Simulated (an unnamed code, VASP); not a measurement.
**TiAl: VASP beside the unnamed code**

```
CELL_PARAMETERS angstrom
3.18632 0.00000 0.00000
0.00000 3.18632 0.00000
0.00000 0.00000 3.18632
ATOMIC_POSITIONS crystal
Al 0.00000 0.00000 0.00000
Ti 0.50000 0.50000 0.50000
```

Alike in both runs: functional PBE; k mesh 14 × 14 × 14; occupations gaussian, width 0.1 eV; no spin polarisation.

The unnamed code relaxed the structure, and its values are those at the end. VASP's run is a single point on that final structure, the one shown.

```csv
,VASP,unnamed code
version,VASP 6.6.1,unnamed code
potentials or method,"VASP PAW PBE potentials, release 64 (Al, Ti_sv)","scalar-relativistic, plane waves, PAW"
plane-wave cutoff (eV),500,420
valence electrons in the cell,15,15
```

```tsv
	VASP	unnamed code	unnamed code less VASP
gap on the k mesh at the Fermi level (eV)	none	none	-
pressure (GPa)	-0.1	0.0	+0.08
```

A gap of «none» marks a metal or a gap that the smearing closes.

Cost of the runs:

|  | VASP | unnamed code |
| --- | --- | --- |
| wall time | not given | 22 s |
| run on | 1 core | 2 threads |
| processor | Intel Xeon 8259CL | Intel Xeon at 2.5 GHz (Skylake/Cascade Lake) |
| launch command | `mpirun -np 1 vasp_std > vasp.out` | `dft run input.yaml --threads 2 --pin off --max-ram 5120MiB --backend cpu --events-out ev --progress --plain --runs-dir out` |

Each time is that of a single run on a shared host, so it is rough. The unnamed code's time covers its whole relaxation, of 4 steps. The unnamed code was a development build.
